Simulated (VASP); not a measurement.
# BN in VASP: further runs

Runs on BN. Level: PBE. Tasks: single point.

All numbers are computed with VASP 6.6.1; they aren't measurements. Logs are shortened: lines on timing, memory, paths and dates and some standing lists are left out, and cuts for length are marked.

## (1) The cell of the first run

The cell holds a slab with vacuum, 2 atoms: a = 2.504 Å, b = 2.504 Å, c = 10.000 Å, α = 90.00°, β = 90.00°, γ = 120.00°.

## (2) Single point, PBE

File INCAR:

```
  ALGO = Normal
  EDIFF = 1E-6
  ENCUT = 520
  GGA = PE
  GGA_COMPAT = F
  ISIF = 2
  ISMEAR = 0
  LASPH = T
  LCHARG = F
  LREAL = F
  LWAVE = F
  NBANDS = 11
  NELM = 120
  NELMDL = -8
  PREC = Accurate
  SIGMA = 0.01
```

File KPOINTS:

```
k-points
0
Gamma
  3 3 1
```

File POSCAR:

```
BN
1.0
    2.5040000000      0.0000000000      0.0000000000
   -1.2520000000      2.1685276111      0.0000000000
    0.0000000000      0.0000000000     10.0000000000
B N
1 1
Direct
    0.3333333333      0.6666666667      0.5000000000
    0.6666666667      0.3333333333      0.5000000000
```

Potentials or basis: VASP PAW PBE potentials, release 64 (B, N).

Command:

```sh
$ cat potpaw_PBE.64/B/POTCAR potpaw_PBE.64/N/POTCAR > POTCAR
$ mpirun -np 1 vasp_std > vasp.out
```

OUTCAR:

```text
EDIFF = 1E-6
   ENCUT = 520
   GGA = PE
   ISIF = 2
   ISMEAR = 0
   LASPH = T
   LREAL = F
   NELM = 120
   NELMDL = -8
   PREC = Accurate

 ion  position               nearest neighbor table
   1  0.333  0.667  0.500-   2 1.45   2 1.45   2 1.45
   2  0.667  0.333  0.500-   1 1.45   1 1.45   1 1.45

  LATTYP: Found a hexagonal cell.
 ALAT       =     2.5040000000
 C/A-ratio  =     3.9936102236

  Lattice vectors:

 A1 = (   2.5040000000,   0.0000000000,   0.0000000000)
 A2 = (  -1.2520000000,   2.1685276111,   0.0000000000)
 A3 = (   0.0000000000,   0.0000000000,  10.0000000000)

Analysis of symmetry for initial positions (statically):
=====================================================================
 Subroutine PRICEL returns:
 Original cell was already a primitive cell.

 Routine SETGRP: Setting up the symmetry group for a
 hexagonal supercell.

 Subroutine GETGRP returns: Found 12 space group operations
 (whereof 12 operations were pure point group operations)
 out of a pool of 24 trial point group operations.

The static configuration has the point symmetry D_3h.

Analysis of symmetry for dynamics (positions and initial velocities):
=====================================================================
 Subroutine PRICEL returns:
 Original cell was already a primitive cell.

 Routine SETGRP: Setting up the symmetry group for a
 hexagonal supercell.

 Subroutine GETGRP returns: Found 12 space group operations
 (whereof 12 operations were pure point group operations)
 out of a pool of 24 trial point group operations.

The dynamic configuration has the point symmetry D_3h.

 Subroutine INISYM returns: Found 12 space group operations
 (whereof 12 operations are pure point group operations),
 and found     1 'primitive' translations

----------------------------------------------------------------------------------------

                                     Primitive cell

  volume of cell :      54.2999

  direct lattice vectors                    reciprocal lattice vectors
     2.504000000  0.000000000  0.000000000     0.399361022  0.230571194  0.000000000
    -1.252000000  2.168527611  0.000000000     0.000000000  0.461142388  0.000000000
     0.000000000  0.000000000 10.000000000     0.000000000  0.000000000  0.100000000

  length of vectors
     2.504000000  2.504000000 10.000000000     0.461142388  0.461142388  0.100000000

  position of ions in fractional coordinates (direct lattice)
     0.333333333  0.666666667  0.500000000
     0.666666667  0.333333333  0.500000000

  ion indices of the primitive-cell ions
   primitive index   ion index
                 1           1
                 2           2

----------------------------------------------------------------------------------------

 KPOINTS: k-points

Automatic generation of k-mesh.
 Grid dimensions read from file:
 generate k-points for:    3    3    1

 Generating k-lattice:

  Cartesian coordinates                     Fractional coordinates (reciprocal lattice)
     0.133120341  0.076857065  0.000000000     0.333333333  0.000000000  0.000000000
     0.000000000  0.153714129  0.000000000     0.000000000  0.333333333  0.000000000
     0.000000000  0.000000000  0.100000000     0.000000000  0.000000000  1.000000000

  Length of vectors
     0.153714129  0.153714129  0.100000000

  Shift w.r.t. Gamma in fractional coordinates (k-lattice)
     0.000000000  0.000000000  0.000000000

 Subroutine IBZKPT returns following result:
 ===========================================

 Found      3 irreducible k-points:

 Following reciprocal coordinates:
            Coordinates               Weight
  0.000000  0.000000  0.000000      1.000000
  0.333333  0.000000  0.000000      6.000000
  0.333333  0.333333  0.000000      2.000000
   k-points           NKPTS =      3   k-points in BZ     NKDIM =      3   number of bands    NBANDS=     11
   number of dos      NEDOS =    301   number of ions     NIONS =      2
   total plane-waves  NPLWV =  32000
   dimension x,y,z NGX =    20 NGY =   20 NGZ =   80
   dimension x,y,z NGXF=    40 NGYF=   40 NGZF=  160
   ions per type =               1   1
   NGX,Y,Z   is equivalent  to a cutoff of  13.28, 13.28, 13.30 a.u.
   NGXF,Y,Z  is equivalent  to a cutoff of  26.56, 26.56, 26.60 a.u.
 SYSTEM =  unknown system
   PREC   = accura    normal or accurate (medium, high low for compatibility)
   ISTART =      0    job   : 0-new  1-cont  2-samecut
   ICHARG =      2    charge: 1-file 2-atom 10-const
   ISPIN  =      1    spin polarized calculation?
   LNONCOLLINEAR =      F non collinear calculations
   LSORBIT =      F    spin-orbit coupling
   LASPH  =      T    aspherical Exc in radial PAW
   ENCUT  =  520.0 eV  38.22 Ry    6.18 a.u.   4.66  4.66 18.59*2*pi/ulx,y,z
   NELM   =    120;   NELMIN=  2; NELMDL= -8     # of ELM steps
   EDIFF  = 0.1E-05   stopping-criterion for ELM
   LREAL  =      F    real-space projection
   EDIFFG = 0.1E-04   stopping-criterion for IOM
   NSW    =      0    number of steps for IOM
   IBRION =     -1    ionic relax: 0-MD 1-quasi-New 2-CG
   NFREE  =      0    steps in history (QN), initial steepest desc. (CG)
   ISIF   =      2    stress and relaxation
   ISYM   =      2    0-nonsym 1-usesym 2-fastsym
   POTIM  = 0.5000    time-step for ionic-motion
   TEBEG  =    0.0;   TEEND  =   0.0 temperature during run
   PSTRESS=    0.0 pullay stress
   NELECT =       8.0000    total number of electrons
   NUPDOWN=      -1.0000    fix difference up-down
   EMIN   =  10.00;   EMAX   =-10.00  energy-range for DOS
   EFERMI =   0.00;   METHOD = LEGACY
   ISMEAR =     0;   SIGMA  =   0.01  broadening in eV -4-tet -1-fermi 0-gaus
   EFERMI_NEDOS =   21; number of points for ismear=-14 and -15
   IALGO  =     38    algorithm
   IMIX   =      4    mixing-type and parameters
     AMIX     =   0.40;   BMIX     =  1.00
     AMIX_MAG =   1.60;   BMIX_MAG =  1.00
  volume/ion in A,a.u.               =      27.15       183.22
  Fermi-wavevector in a.u.,A,eV,Ry     =   0.864646  1.633944 10.171891  0.747613
  Thomas-Fermi vector in A             =   1.982773
   LORBIT       =      0    0 simple, 1 ext, 2 COOP (PROOUT), +10 PAW based schemes
   GGA     = PE    functional components
   LHFCALC =     F    Hartree Fock is set to
   AEXX    =    0.0000 exact exchange contribution
   IVDW    =     0    specifies the selected vdW correction
   LEPSILON=     F    determine dielectric tensor
   LRPA    =     F    only Hartree local field effects (RPA)
 non-spin polarized calculation
 Gauss-broadening in eV      SIGMA  =   0.01
  energy-cutoff  :      520.00
  volume of cell :       54.30
 maximum number of plane-waves:      1501
 NGX is ok and might be reduce to    18
   NGX =  9   NGY =  9   NGZ = 37

 number of electron       8.0000000 magnetization

 Free energy of the ion-electron system (eV)
  ---------------------------------------------------
  ext. energy  EPLUGINS =         0.00000000
  ---------------------------------------------------
  free energy    TOTEN  =       -17.49798012 eV

  energy without entropy =      -17.49798012  energy(sigma->0) =      -17.49798012

 E-fermi :  -2.9794     XC(G=0):  -4.1692

 val. band max:       -3.0675451754   @ k =   0.3333   0.3333   0.0000
 cond. band min:       1.4394134434   @ k =   0.0000   0.0000   0.0000
 fundamental gap:      4.5069586189
 Fermi energy:        -2.9793642684

 k-point     1 :       0.0000    0.0000    0.0000
  band No.  band energies     occupation
      1     -20.7502      2.00000
      2      -8.3432      2.00000
      3      -4.4075      2.00000
      4      -4.4075      2.00000
      5       1.4394      0.00000
      6       3.0916      0.00000
      7       4.1394      0.00000
      8       8.1855      0.00000
      9       8.4879      0.00000
     10       8.4879      0.00000
     11       9.1819      0.00000

 k-point     2 :       0.3333    0.0000    0.0000
  band No.  band energies     occupation
      1     -18.8027      2.00000
      2      -9.9577      2.00000
      3      -6.6578      2.00000
      4      -5.6799      2.00000
      5       3.9689      0.00000
      6       4.8345      0.00000
      7       6.9716      0.00000
      8       6.9882      0.00000
      9       8.2948      0.00000
     10      12.3511      0.00000
     11      13.0676      0.00000

 k-point     3 :       0.3333    0.3333    0.0000
  band No.  band energies     occupation
      1     -17.0709      2.00000
      2     -10.9969      2.00000
      3     -10.2514      2.00000
      4      -3.0675      2.00000
      5       1.5742      0.00000
      6       9.2515      0.00000
      7      10.2561      0.00000
      8      11.4659      0.00000
      9      11.9303      0.00000
     10      13.2342      0.00000
     11      13.4739      0.00000

------------------------ aborting loop because EDIFF is reached ----------------------------------------

  FORCE on cell =-STRESS in cart. coord.  units (eV):
  Direction    XX          YY          ZZ          XY          YZ          ZX
  --------------------------------------------------------------------------------------
  -------------------------------------------------------------------------------------
  Total        0.3802164      0.3802164     -0.0171997      0.0000000      0.0000000      0.0000000
  in kB       11.2186911     11.2186911     -0.5074944      0.0000000      0.0000000      0.0000000
  external PRESSURE =       7.3099626 kB  Pullay stress =       0.0000000 kB

 VOLUME and BASIS-vectors are now :
 -----------------------------------------------------------------------------
  energy-cutoff  :      520.00
  volume of cell :       54.30
      direct lattice vectors                 reciprocal lattice vectors
     2.504000000  0.000000000  0.000000000     0.399361022  0.230571194  0.000000000
    -1.252000000  2.168527611  0.000000000     0.000000000  0.461142388  0.000000000
     0.000000000  0.000000000 10.000000000     0.000000000  0.000000000  0.100000000

 POSITION                                       TOTAL-FORCE (eV/Angst)
 -----------------------------------------------------------------------------------
     -0.00000      1.44569      5.00000         0.000000      0.000000      0.000000
      1.25200      0.72284      5.00000        -0.000000      0.000000      0.000000
 -----------------------------------------------------------------------------------
    total drift:                               -0.000000      0.000000      0.000000

  FREE ENERGIE OF THE ION-ELECTRON SYSTEM (eV)
  ---------------------------------------------------
  free  energy   TOTEN  =       -17.4979801209 eV

  energy  without entropy=      -17.4979801209  energy(sigma->0) =      -17.49798012
```

It took 5.5 s on 1 thread of Intel Xeon 6975P-C, shared host; peak memory 0.16 GiB.

Results:

- Free energy: -17.4980 eV
- Band gap on the k mesh: 4.51 eV, indirect (least direct gap 4.64 eV)

Levels at points of the mesh, in eV from the valence-band top:
| k point | band 2 | band 3 | band 4 | band 5 | band 6 | band 7 |
| --- | --- | --- | --- | --- | --- | --- |
| (0.00, 0.00, 0.00) | -5.28 | -1.34 | -1.34 | 4.51 | 6.16 | 7.21 |

Caveat: the k points lie up to 0.97 Å⁻¹ apart.

## (3) Single point, PBE

File INCAR:

```
SYSTEM = BN
  PREC = Accurate
  ENCUT = 520
  EDIFF = 1E-6
  ISMEAR = 0
  SIGMA = 0.01
  LREAL = .False.
  LASPH = .True.
  NELM = 120
  ALGO = Normal
  ISIF = 2
  LWAVE = .False.
  LCHARG = .True.
  GGA = PE
  LELF = .True.
  LVHAR = .True.
  NBANDS = 11
  GGA_COMPAT = .False.
  NELMDL = -8
```

File KPOINTS:

```
regular mesh
0
Gamma
  3 3 1
  0 0 0
```

POSCAR is that of step 2.

Potentials or basis: VASP PAW PBE potentials, release 64 (B, N).

Command:

```sh
$ cat potpaw_PBE.64/B/POTCAR potpaw_PBE.64/N/POTCAR > POTCAR
$ mpirun -np 1 vasp_std > vasp.out
```

Run time: 6.5 s. Hardware: 1 thread of Intel Xeon 6975P-C, shared host; peak memory 0.16 GiB.

It converged, with:

```yaml
Free_energy: -17.4980 eV
Band_gap_on_the_k_mesh: 4.51 eV, indirect (least direct gap 4.64 eV)
```

Levels at points of the mesh, in eV from the valence-band top:
```tsv
k point	band 1	band 2	band 3	band 4	band 5	band 6	band 7	band 8
(0.00, 0.00, 0.00)	-17.68	-5.28	-1.34	-1.34	4.51	6.16	7.21	11.25
```

Caveat: the k points lie up to 0.97 Å⁻¹ apart.

## (4) Single point, PBE

File INCAR:

```
SYSTEM = BN
ALGO = Normal ; EDIFF = 1E-6
ENCUT = 520 ; GGA = PE
GGA_COMPAT = .FALSE. ; ISIF = 2
ISMEAR = 0 ; LASPH = .TRUE.
LCHARG = .TRUE. ; LELF = .TRUE.
LREAL = .FALSE. ; LVHAR = .TRUE.
LWAVE = .FALSE. ; NBANDS = 11
NELM = 120 ; NELMDL = -8
PREC = Accurate ; SIGMA = 0.01
```

File KPOINTS:

```
k-points
0
G
  6 6 1
  0 0 0
```

POSCAR is that of step 3.

Command:

```sh
$ cat potpaw_PBE.64/B/POTCAR potpaw_PBE.64/N/POTCAR > POTCAR
$ mpirun -np 1 vasp_std > vasp.out
```

It took 8.8 s on 1 thread of Intel Xeon 6975P-C, shared host; peak memory 0.16 GiB.

Results (log left out):

- Free energy: -17.5989 eV
- Band gap on the k mesh: 4.56 eV, indirect (least direct gap 4.69 eV)

Levels at points of the mesh, in eV from the valence-band top:
| k point | band 2 | band 3 | band 4 | band 5 | band 6 | band 7 |
| --- | --- | --- | --- | --- | --- | --- |
| (0.00, 0.00, 0.00) | -5.25 | -1.34 | -1.34 | 4.56 | 6.20 | 7.27 |
| (0.50, 0.00, 0.00) | -8.89 | -4.14 | -0.91 | 4.80 | 9.75 | 12.38 |

Caveat: the k points lie up to 0.48 Å⁻¹ apart.

## (5) Single point, PBE

File INCAR:

```
  PREC = Accurate
  ENCUT = 520
  EDIFF = 1E-6
  ISMEAR = 0
  SIGMA = 0.01
  LREAL = F
  LASPH = T
  NELM = 120
  ALGO = Normal
  ISIF = 2
  LWAVE = F
  LCHARG = F
  GGA = PE
  NBANDS = 11
  GGA_COMPAT = F
  NELMDL = -8
```

File KPOINTS:

```
regular mesh
0
Gamma
  6 6 1
```

POSCAR is that of step 4.

Command:

```sh
$ cat potpaw_PBE.64/B/POTCAR potpaw_PBE.64/N/POTCAR > POTCAR
$ mpirun -np 1 vasp_std > vasp.out
```

Run time: 8.1 s. Hardware: 1 thread of Intel Xeon 6975P-C, shared host; peak memory 0.16 GiB.

Results (log left out):

| Quantity | Value |
| --- | --- |
| Free energy | -17.5989 eV |
| Band gap on the k mesh | 4.56 eV, indirect (least direct gap 4.69 eV) |

Levels at points of the mesh, in eV from the valence-band top:
```csv
k point,band 2,band 3,band 4,band 5,band 6,band 7
"(0.00, 0.00, 0.00)",-5.25,-1.34,-1.34,4.56,6.20,7.27
"(0.50, 0.00, 0.00)",-8.89,-4.14,-0.91,4.80,9.75,12.38
```

Caveat: the k points lie up to 0.48 Å⁻¹ apart.
